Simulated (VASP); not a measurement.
AgP:

```
Ag P
1.0
     3.40075    0.00000    0.00000
    -1.70038    2.94514    0.00000
     0.00000    0.00000    3.31692
Ag P
1 1
Direct
  0.00000 0.00000 0.00000
  0.66667 0.33333 0.50000
```

* Program: VASP 6.6.1
* Task: relaxation of cell and atoms
* Functional: PBE
* Potentials or basis: VASP PAW PBE potentials, release 64 (Ag, P)
* Cutoff: 500 eV
* k mesh: 6 × 6 × 6
* Occupations: gaussian, width 0.1 eV
* Spin: no spin polarisation

At the start: pressure 11.7 GPa; volume 16.61 Å³/atom.

**Question.** Where does the relaxation end?

**Answer.** Over 14 steps the energy falls by 268.4 meV/atom and the volume is 19.24 Å³/atom (+15.8 %); space group P-6m2 (No. 187, to 0.1 Å) before and after.

Step by step:
```tsv
step	energy change (eV)	largest force (eV/Å)	pressure (GPa)	volume (Å³)
1	0.0000	0.0000	11.69	33.22
2	-0.0689	0.0000	-5.23	39.40
3	-0.1163	0.0000	0.03	36.74
4	-0.1163	0.0000	0.20	36.67
5	-0.1184	0.0000	0.20	36.73
6	-0.1310	0.0000	0.16	36.88
7	-0.1667	0.0000	-0.02	37.15
8	-0.2845	0.0000	-0.35	37.51
9	-0.5276	0.0000	2.79	37.43
10	-0.5288	0.0000	2.05	37.48
11	-0.5292	0.0000	2.44	37.45
12	-0.5354	0.0000	-0.78	38.76
13	-0.5363	0.0000	0.03	38.41
14	-0.5369	0.0000	0.02	38.47
```

Final structure:
```cif
data_structure
_symmetry_space_group_name_H-M 'P 1'
_symmetry_Int_Tables_number 1
_cell_length_a 4.0592
_cell_length_b 4.0592
_cell_length_c 2.6962
_cell_angle_alpha 90.000
_cell_angle_beta 90.000
_cell_angle_gamma 120.000
_cell_volume 38.47
loop_
_atom_site_label
_atom_site_type_symbol
_atom_site_fract_x
_atom_site_fract_y
_atom_site_fract_z
_atom_site_occupancy
Ag1 Ag 0.00000 0.00000 0.00000 1
P1 P 0.66667 0.33333 0.50000 1
```

Caveat: the volume moved by over 15 % at a fixed basis, so the end points are rough.

The PBE cell relaxation behind this (2 atoms in its input) took 3.7 min on one MPI rank of Intel Xeon 8481C. Launch command: `mpirun -np 1 vasp_std > vasp.out`. The host was shared with other jobs, which can slow a run.
